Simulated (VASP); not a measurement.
Runs of VASP 6.6.1 on PtS2. The structure is that of space group P-3m1 (No. 164), or close to it. The cells are those of the table. 

```csv
level,U,cell,k mesh,smearing,gap on the mesh (eV),largest force (eV/Å)
PBE+D3(BJ)+U,Pt d U = 5.0 eV,"a = 3.541, b = 3.541, c = 32.000 Å, angles 90.0, 90.0, 120.0°, 3 atoms",9 × 9 × 1,gaussian 0.02 eV,1.85,0.27
PBE+D3(BJ),-,"a = 3.280, b = 3.280, c = 32.000 Å, angles 90.0, 90.0, 120.0°, 3 atoms",6 × 6 × 1,gaussian 0.1 eV,1.57,0.12
PBE+D3(BJ),-,"a = 3.541, b = 3.541, c = 32.000 Å, angles 90.0, 90.0, 120.0°, 3 atoms",9 × 9 × 1,gaussian 0.02 eV,(b),0.04
PBEsol+D3(BJ),-,"a = 3.541, b = 3.541, c = 32.000 Å, angles 90.0, 90.0, 120.0°, 3 atoms",9 × 9 × 1,gaussian 0.02 eV,(a),0.42
```

Alike in all rows: task single point; potentials or basis VASP PAW PBE potentials, release 64 (Pt, S); no spin polarisation; cutoff (eV) 400.

Task: Estimate the missing entries.

Result: (a) 1.80; (b) 1.84.

Caveats: spin-orbit coupling is left out, which moves the levels of the heavy elements; the PAW data sets were made with another functional, which shifts forces and pressure a little (some runs).

A k mesh can miss the band edges, and the runs leave out spin-orbit coupling on Pt.

Wall times with 3 atoms in the input: PBE+D3(BJ) single point (2 runs), 48 to 88 s each; PBE+D3(BJ)+U single point, 71 s; PBEsol+D3(BJ) single point, 78 s. They ran on one MPI rank of Intel Xeon Platinum 8488C (Sapphire Rapids). Launch command: `mpirun -np 1 vasp_std > vasp.out`. This isn't a like-for-like benchmark. The hosts were shared, so the times are rough.
